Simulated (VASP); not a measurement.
# TaSe2 in VASP: settings compared

TaSe2 is run at these levels: PBEsol, PBE; tasks: single point.

All numbers are computed with VASP 6.6.1; they aren't measurements. Logs are shortened: lines on timing, memory, paths and dates and some standing lists are left out, and cuts for length are marked.

## Step 1: The cell of the first run

The cell holds a slab with vacuum, 3 atoms: a = 3.471 Å, b = 3.471 Å, c = 26.704 Å, α = 90.00°, β = 90.00°, γ = 120.00°.

## Step 2: Single point, PBEsol

The input, INCAR:

```
  ALGO = Normal
  DIPOL = 0.5 0.5 0.500
  EDIFF = 1E-6
  ENCUT = 400
  GGA = PS
  GGA_COMPAT = False
  IDIPOL = 3
  ISIF = 2
  ISMEAR = 0
  LASPH = True
  LCHARG = True
  LDIPOL = True
  LELF = True
  LREAL = False
  LVACPOTAV = True
  LVHAR = True
  LWAVE = False
  NBANDS = 18
  NELM = 120
  NELMDL = -8
  PREC = Accurate
  SIGMA = 0.05
```

The input, KPOINTS:

```
k-points
0
Gamma
  12 12 1
```

The input, POSCAR:

```
TaSe2
1.0
    3.4711798160      0.0000000000      0.0000000000
   -1.7355899080      3.0061299010      0.0000000000
    0.0000000000      0.0000000000     26.7041870120
Se Ta
2 1
Direct
    0.3333333333      0.6666666667      0.4372365557
    0.3333333333      0.6666666667      0.5627634443
    0.6666666667      0.3333333333      0.5000000000
```

Potentials or basis: VASP PAW PBE potentials, release 64 (Se, Ta_pv).

Launch:

```
cat potpaw_PBE.64/Se/POTCAR potpaw_PBE.64/Ta_pv/POTCAR > POTCAR
mpirun -np 1 vasp_std > vasp.out
```

OUTCAR:

```text
EDIFF = 1E-6
   ENCUT = 400
   GGA = PS
   ISIF = 2
   ISMEAR = 0
   LASPH = True
   LREAL = False
   NELM = 120
   NELMDL = -8
   PREC = Accurate

 ion  position               nearest neighbor table
   1  0.333  0.667  0.437-   3 2.61   3 2.61   3 2.61
   2  0.333  0.667  0.563-   3 2.61   3 2.61   3 2.61
   3  0.667  0.333  0.500-   1 2.61   2 2.61   1 2.61   2 2.61   1 2.61   2 2.61

  LATTYP: Found a hexagonal cell.
 ALAT       =     3.4711798160
 C/A-ratio  =     7.6931154327

  Lattice vectors:

 A1 = (   3.4711798160,   0.0000000000,   0.0000000000)
 A2 = (  -1.7355899080,   3.0061299010,   0.0000000000)
 A3 = (   0.0000000000,   0.0000000000,  26.7041870120)

Analysis of symmetry for initial positions (statically):
=====================================================================
 Subroutine PRICEL returns:
 Original cell was already a primitive cell.

 Routine SETGRP: Setting up the symmetry group for a
 hexagonal supercell.

 Subroutine GETGRP returns: Found 12 space group operations
 (whereof 12 operations were pure point group operations)
 out of a pool of 24 trial point group operations.

The static configuration has the point symmetry D_3h.

Analysis of symmetry for dynamics (positions and initial velocities):
=====================================================================
 Subroutine PRICEL returns:
 Original cell was already a primitive cell.

 Routine SETGRP: Setting up the symmetry group for a
 hexagonal supercell.

 Subroutine GETGRP returns: Found 12 space group operations
 (whereof 12 operations were pure point group operations)
 out of a pool of 24 trial point group operations.

The dynamic configuration has the point symmetry D_3h.

 Subroutine INISYM returns: Found 12 space group operations
 (whereof 12 operations are pure point group operations),
 and found     1 'primitive' translations

----------------------------------------------------------------------------------------

                                     Primitive cell

  volume of cell :     278.6533

  direct lattice vectors                    reciprocal lattice vectors
     3.471179816  0.000000000  0.000000000     0.288086487  0.166326811  0.000000000
    -1.735589908  3.006129901  0.000000000     0.000000000  0.332653622  0.000000000
     0.000000000  0.000000000 26.704187012     0.000000000  0.000000000  0.037447311

  length of vectors
     3.471179816  3.471179815 26.704187012     0.332653622  0.332653622  0.037447311

  position of ions in fractional coordinates (direct lattice)
     0.333333333  0.666666667  0.437236556
     0.333333333  0.666666667  0.562763444
     0.666666667  0.333333333  0.500000000

  ion indices of the primitive-cell ions
   primitive index   ion index
                 1           1
                 2           2
                 3           3

----------------------------------------------------------------------------------------

 KPOINTS: k-points

Automatic generation of k-mesh.
 Grid dimensions read from file:
 generate k-points for:   12   12    1

 Generating k-lattice:

  Cartesian coordinates                     Fractional coordinates (reciprocal lattice)
     0.024007207  0.013860568  0.000000000     0.083333333  0.000000000  0.000000000
     0.000000000  0.027721135  0.000000000     0.000000000  0.083333333  0.000000000
     0.000000000  0.000000000  0.037447311     0.000000000  0.000000000  1.000000000

  Length of vectors
     0.027721135  0.027721135  0.037447311

  Shift w.r.t. Gamma in fractional coordinates (k-lattice)
     0.000000000  0.000000000  0.000000000

 Subroutine IBZKPT returns following result:
 ===========================================

 Found     19 irreducible k-points:

 Following reciprocal coordinates:
            Coordinates               Weight
  0.000000  0.000000  0.000000      1.000000
  0.083333  0.000000  0.000000      6.000000
  0.166667  0.000000  0.000000      6.000000
  0.250000  0.000000  0.000000      6.000000
  0.333333 -0.000000  0.000000      6.000000
  0.416667  0.000000  0.000000      6.000000
[... 11 lines left out ...]
  0.333333  0.250000  0.000000     12.000000
  0.333333  0.333333  0.000000      2.000000
   k-points           NKPTS =     19   k-points in BZ     NKDIM =     19   number of bands    NBANDS=     18
   number of dos      NEDOS =    301   number of ions     NIONS =      3
   total plane-waves  NPLWV = 103680
   dimension x,y,z NGX =    24 NGY =   24 NGZ =  180
   dimension x,y,z NGXF=    48 NGYF=   48 NGZF=  360
   ions per type =               2   1
   NGX,Y,Z   is equivalent  to a cutoff of  11.49, 11.49, 11.21 a.u.
   NGXF,Y,Z  is equivalent  to a cutoff of  22.99, 22.99, 22.41 a.u.
 SYSTEM =  unknown system
   PREC   = accura    normal or accurate (medium, high low for compatibility)
   ISTART =      0    job   : 0-new  1-cont  2-samecut
   ICHARG =      2    charge: 1-file 2-atom 10-const
   ISPIN  =      1    spin polarized calculation?
   LNONCOLLINEAR =      F non collinear calculations
   LSORBIT =      F    spin-orbit coupling
   LASPH  =      T    aspherical Exc in radial PAW
   ENCUT  =  400.0 eV  29.40 Ry    5.42 a.u.   5.66  5.66 43.55*2*pi/ulx,y,z
   NELM   =    120;   NELMIN=  2; NELMDL= -8     # of ELM steps
   EDIFF  = 0.1E-05   stopping-criterion for ELM
   LREAL  =      F    real-space projection
   EDIFFG = 0.1E-04   stopping-criterion for IOM
   NSW    =      0    number of steps for IOM
   IBRION =     -1    ionic relax: 0-MD 1-quasi-New 2-CG
   NFREE  =      0    steps in history (QN), initial steepest desc. (CG)
   ISIF   =      2    stress and relaxation
   ISYM   =      2    0-nonsym 1-usesym 2-fastsym
   POTIM  = 0.5000    time-step for ionic-motion
   TEBEG  =    0.0;   TEEND  =   0.0 temperature during run
   PSTRESS=    0.0 pullay stress
   NELECT =      23.0000    total number of electrons
   NUPDOWN=      -1.0000    fix difference up-down
   EMIN   =  10.00;   EMAX   =-10.00  energy-range for DOS
   EFERMI =   0.00;   METHOD = LEGACY
   ISMEAR =     0;   SIGMA  =   0.05  broadening in eV -4-tet -1-fermi 0-gaus
   EFERMI_NEDOS =   21; number of points for ismear=-14 and -15
   IALGO  =     38    algorithm
   IMIX   =      4    mixing-type and parameters
     AMIX     =   0.40;   BMIX     =  1.00
     AMIX_MAG =   1.60;   BMIX_MAG =  1.00
  volume/ion in A,a.u.               =      92.88       626.82
  Fermi-wavevector in a.u.,A,eV,Ry     =   0.712792  1.346981  6.912742  0.508072
  Thomas-Fermi vector in A             =   1.800260
   LORBIT       =      0    0 simple, 1 ext, 2 COOP (PROOUT), +10 PAW based schemes
   GGA     = PS    functional components
   LHFCALC =     F    Hartree Fock is set to
   AEXX    =    0.0000 exact exchange contribution
   IVDW    =     0    specifies the selected vdW correction
   LEPSILON=     F    determine dielectric tensor
   LRPA    =     F    only Hartree local field effects (RPA)
 non-spin polarized calculation
 Gauss-broadening in eV      SIGMA  =   0.05
  energy-cutoff  :      400.00
  volume of cell :      278.65
 maximum number of plane-waves:      5097
 NGX is ok and might be reduce to    24
   NGX = 11   NGY = 11   NGZ = 87

 dipolmoment           0.000000      0.000000      0.000000 electrons x Angstroem

 number of electron      22.9999989 magnetization

 dipolmoment           0.000000      0.000000     -0.000000 electrons x Angstroem

 Free energy of the ion-electron system (eV)
  ---------------------------------------------------
  ext. energy  EPLUGINS =         0.00000000
  ---------------------------------------------------
  free energy    TOTEN  =       -22.65696688 eV

  energy without entropy =      -22.65446032  energy(sigma->0) =      -22.65571360

 E-fermi :  -3.2619     XC(G=0):  -2.8624

 val. band max:       -3.2961275048   @ k =   0.1667   0.1667   0.0000
 cond. band min:      -3.1518427739   @ k =   0.3333   0.1667   0.0000
 fundamental gap:      0.1442847310
 Fermi energy:        -3.2619051789

 k-point     1 :       0.0000    0.0000    0.0000
  band No.  band energies     occupation
      1     -37.8303      2.00000
      2     -37.7768      2.00000
      3     -37.7768      2.00000
      4     -17.2024      2.00000
      5     -16.0098      2.00000
      6      -8.6318      2.00000
[... 10 lines left out ...]
     17       0.8255      0.00000
     18       1.9700      0.00000

 k-point     2 :       0.0833    0.0000    0.0000
  band No.  band energies     occupation
      1     -37.8278      2.00000
      2     -37.7899      2.00000
      3     -37.7799      2.00000
      4     -17.1170      2.00000
      5     -15.9727      2.00000
      6      -8.5169      2.00000
[... 10 lines left out ...]
     17       1.3294      0.00000
     18       2.0999      0.00000

 k-point     3 :       0.1667    0.0000    0.0000
  band No.  band energies     occupation
      1     -37.8253      2.00000
      2     -37.8208      2.00000
      3     -37.7881      2.00000
      4     -16.8744      2.00000
      5     -15.8675      2.00000
      6      -8.1966      2.00000
[... 10 lines left out ...]
     17       2.0657      0.00000
     18       2.4516      0.00000

 k-point     4 :       0.2500    0.0000    0.0000
  band No.  band energies     occupation
      1     -37.8732      2.00000
      2     -37.8112      2.00000
      3     -37.7993      2.00000
      4     -16.5160      2.00000
      5     -15.7136      2.00000
      6      -7.7936      2.00000
[... 270 lines left out ...]
      4     -15.6806      2.00000
      5     -15.3535      2.00000
      6      -8.0314      2.00000
[... 10 lines left out ...]
     17       3.0992      0.00000
     18       4.1865      0.00000

 k-point    18 :       0.3333    0.2500    0.0000
  band No.  band energies     occupation
      1     -37.9351      2.00000
      2     -37.8763      2.00000
      3     -37.7885      2.00000
      4     -15.5055      2.00000
      5     -15.2772      2.00000
      6      -8.0461      2.00000
[... 10 lines left out ...]
     17       2.6599      0.00000
     18       3.9270      0.00000

 k-point    19 :       0.3333    0.3333    0.0000
  band No.  band energies     occupation
      1     -37.9213      2.00000
      2     -37.8980      2.00000
      3     -37.7873      2.00000
      4     -15.4424      2.00000
      5     -15.2473      2.00000
      6      -7.7786      2.00000
[... 10 lines left out ...]
     17       2.9063      0.00000
     18       3.3085      0.00000

------------------------ aborting loop because EDIFF is reached ----------------------------------------

  FORCE on cell =-STRESS in cart. coord.  units (eV):
  Direction    XX          YY          ZZ          XY          YZ          ZX
  --------------------------------------------------------------------------------------
  -------------------------------------------------------------------------------------
  Total       -1.6118511     -1.6118511     -1.1650344      0.0000000      0.0000000      0.0000000
  in kB       -9.2676853     -9.2676853     -6.6986166      0.0000000      0.0000000      0.0000000
  external PRESSURE =      -8.4113291 kB  Pullay stress =       0.0000000 kB

 VOLUME and BASIS-vectors are now :
 -----------------------------------------------------------------------------
  energy-cutoff  :      400.00
  volume of cell :      278.65
      direct lattice vectors                 reciprocal lattice vectors
     3.471179816  0.000000000  0.000000000     0.288086487  0.166326811  0.000000000
    -1.735589908  3.006129901  0.000000000     0.000000000  0.332653622  0.000000000
     0.000000000  0.000000000 26.704187012     0.000000000  0.000000000  0.037447311

 POSITION                                       TOTAL-FORCE (eV/Angst)
 -----------------------------------------------------------------------------------
     -0.00000      2.00409     11.67605         0.000000      0.000000      0.339956
     -0.00000      2.00409     15.02814        -0.000000      0.000000     -0.339956
      1.73559      1.00204     13.35209         0.000000     -0.000000      0.000000
 -----------------------------------------------------------------------------------
    total drift:                               -0.000000      0.000000     -0.000000

  FREE ENERGIE OF THE ION-ELECTRON SYSTEM (eV)
  ---------------------------------------------------
  free  energy   TOTEN  =       -22.6569668816 eV

  energy  without entropy=      -22.6544603179  energy(sigma->0) =      -22.65571360

 vacuum level on the upper side and lower side of the slab         2.223         2.223
```

Wall time 2 min (1 thread of Intel Xeon Platinum 8259CL at 2.50GHz (Skylake/Cascade Lake), shared host); peak memory 0.33 GiB.

Results:

```
Free energy   : -22.6570 eV
Largest force : 0.340 eV/Å
```

Forces on the atoms (eV/Å):
```
Se   0.000  0.000  0.340
Se   0.000  0.000 -0.340
Ta   0.000  0.000  0.000
```

Levels at points of the mesh, in eV from the Fermi level:
```
           k point  band 9  band 10  band 11  band 12  band 13  band 14
(0.00, 0.00, 0.00)   -1.50    -0.83    -0.83     0.73     3.20     3.20
(0.50, 0.00, 0.00)   -2.44    -1.47    -0.87    -0.32     3.10     3.42
```

Caveat: the PAW data sets were made with another functional, which shifts forces and pressure a little; spin-orbit coupling is left out, which moves the levels of the heavy elements.

## Step 3: Single point, PBE

The input, INCAR:

```
SYSTEM = TaSe2
PREC = Accurate ; ENCUT = 400
EDIFF = 1E-6 ; ISMEAR = 0
SIGMA = 0.05 ; LREAL = .FALSE.
LASPH = .TRUE. ; NELM = 120
ALGO = Normal ; ISIF = 2
LWAVE = .FALSE. ; LCHARG = .FALSE.
LDIPOL = .TRUE. ; IDIPOL = 3
DIPOL = 0.5 0.5 0.500 ; GGA = PE
NBANDS = 18 ; GGA_COMPAT = .FALSE.
NELMDL = -8
```

The input, KPOINTS:

```
regular mesh
0
G
  12 12 1
  0 0 0
```

POSCAR is that of step 2.

Potentials or basis: VASP PAW PBE potentials, release 64 (Se, Ta_pv).

Launch:

```
cat potpaw_PBE.64/Se/POTCAR potpaw_PBE.64/Ta_pv/POTCAR > POTCAR
mpirun -np 1 vasp_std > vasp.out
```

OUTCAR:

```text
SYSTEM = TaSe2
   PREC = Accurate
   ENCUT = 400
   EDIFF = 1E-6
   ISMEAR = 0
   LREAL = .FALSE.
   LASPH = .TRUE.
   NELM = 120
   ISIF = 2
   GGA = PE
   NELMDL = -8

 ion  position               nearest neighbor table
   1  0.333  0.667  0.437-   3 2.61   3 2.61   3 2.61
   2  0.333  0.667  0.563-   3 2.61   3 2.61   3 2.61
   3  0.667  0.333  0.500-   1 2.61   2 2.61   1 2.61   2 2.61   1 2.61   2 2.61

  LATTYP: Found a hexagonal cell.
 ALAT       =     3.4711798160
 C/A-ratio  =     7.6931154327

  Lattice vectors:

 A1 = (   3.4711798160,   0.0000000000,   0.0000000000)
 A2 = (  -1.7355899080,   3.0061299010,   0.0000000000)
 A3 = (   0.0000000000,   0.0000000000,  26.7041870120)

Analysis of symmetry for initial positions (statically):
=====================================================================
 Subroutine PRICEL returns:
 Original cell was already a primitive cell.

 Routine SETGRP: Setting up the symmetry group for a
 hexagonal supercell.

 Subroutine GETGRP returns: Found 12 space group operations
 (whereof 12 operations were pure point group operations)
 out of a pool of 24 trial point group operations.
[... 168 lines left out ...]
 fundamental gap:      0.1403546560
 Fermi energy:        -3.1728276768

 k-point     1 :       0.0000    0.0000    0.0000
  band No.  band energies     occupation
      1     -37.8107      2.00000
      2     -37.7603      2.00000
      3     -37.7603      2.00000
      4     -17.1272      2.00000
      5     -15.9406      2.00000
      6      -8.5451      2.00000
[... 376 lines left out ...]
      5     -15.1848      2.00000
      6      -7.6866      2.00000
[... 10 lines left out ...]
     17       3.0064      0.00000
     18       3.3919      0.00000

------------------------ aborting loop because EDIFF is reached ----------------------------------------

 vacuum level on the upper side and lower side of the slab       (xc-potential included)        -0.007        -0.007

  FORCE on cell =-STRESS in cart. coord.  units (eV):
  Direction    XX          YY          ZZ          XY          YZ          ZX
  --------------------------------------------------------------------------------------
  -------------------------------------------------------------------------------------
  Total        0.0526561      0.0526561      0.0754255      0.0000000     -0.0000000     -0.0000000
  in kB        0.3027574      0.3027574      0.4336754      0.0000000     -0.0000000     -0.0000000
  external PRESSURE =       0.3463968 kB  Pullay stress =       0.0000000 kB

 VOLUME and BASIS-vectors are now :
 -----------------------------------------------------------------------------
  energy-cutoff  :      400.00
  volume of cell :      278.65
      direct lattice vectors                 reciprocal lattice vectors
     3.471179816  0.000000000  0.000000000     0.288086487  0.166326811  0.000000000
    -1.735589908  3.006129901  0.000000000     0.000000000  0.332653622  0.000000000
     0.000000000  0.000000000 26.704187012     0.000000000  0.000000000  0.037447311

 POSITION                                       TOTAL-FORCE (eV/Angst)
 -----------------------------------------------------------------------------------
     -0.00000      2.00409     11.67605        -0.000000     -0.000000     -0.029520
     -0.00000      2.00409     15.02814        -0.000000      0.000000      0.029520
      1.73559      1.00204     13.35209         0.000000     -0.000000      0.000000
 -----------------------------------------------------------------------------------
    total drift:                               -0.000000      0.000000     -0.000000

  FREE ENERGIE OF THE ION-ELECTRON SYSTEM (eV)
  ---------------------------------------------------
  free  energy   TOTEN  =       -21.2576359539 eV

  energy  without entropy=      -21.2551303073  energy(sigma->0) =      -21.25638313

 vacuum level on the upper side and lower side of the slab         2.231         2.231
```

OSZICAR:

```text
N       E                     dE             d eps       ncg     rms          rms(c)
DAV:   1     0.117101134733E+03    0.11710E+03   -0.88700E+03   836   0.746E+02
DAV:   2    -0.972594680985E+01   -0.12683E+03   -0.12447E+03   888   0.171E+02
DAV:   3    -0.222907372608E+02   -0.12565E+02   -0.12502E+02  1012   0.537E+01
DAV:   4    -0.224746134124E+02   -0.18388E+00   -0.18328E+00   978   0.757E+00
[... 16 lines left out ...]
DAV:  21    -0.212576183311E+02   -0.38861E-04   -0.16977E-06   700   0.343E-03    0.163E-03
DAV:  22    -0.212576303994E+02   -0.12068E-04   -0.44620E-07   732   0.223E-03    0.142E-03
DAV:  23    -0.212576340356E+02   -0.36362E-05   -0.10399E-07   680   0.105E-03    0.615E-04
DAV:  24    -0.212576355414E+02   -0.15058E-05   -0.37413E-08   620   0.656E-04    0.155E-04
DAV:  25    -0.212576359539E+02   -0.41251E-06   -0.75197E-09   514   0.264E-04
   1 F= -.21257636E+02 E0= -.21256383E+02  d E =-.250565E-02
```

stdout:

```text
POSCAR found type information on POSCAR SeTa
 POSCAR found :  2 types and       3 ions
 scaLAPACK will be used
 LDA part: xc-table for (Slater+PW92), standard interpolation
 POSCAR, INCAR and KPOINTS ok, starting setup
 FFT: planning ... GRIDC
 FFT: planning ... GRID_SOFT
 FFT: planning ... GRID
 WAVECAR not read
 entering main loop
```

Wall time 2.1 min (1 thread of Intel Xeon Platinum 8259CL at 2.50GHz (Skylake/Cascade Lake), shared host); peak memory 0.33 GiB.

What came out:

- Free energy: -21.2576 eV
- Largest force: 0.030 eV/Å

Forces on the atoms (eV/Å):
```
Se   0.000  0.000 -0.030
Se   0.000  0.000  0.030
Ta   0.000  0.000  0.000
```

Caveat: spin-orbit coupling is left out, which moves the levels of the heavy elements.
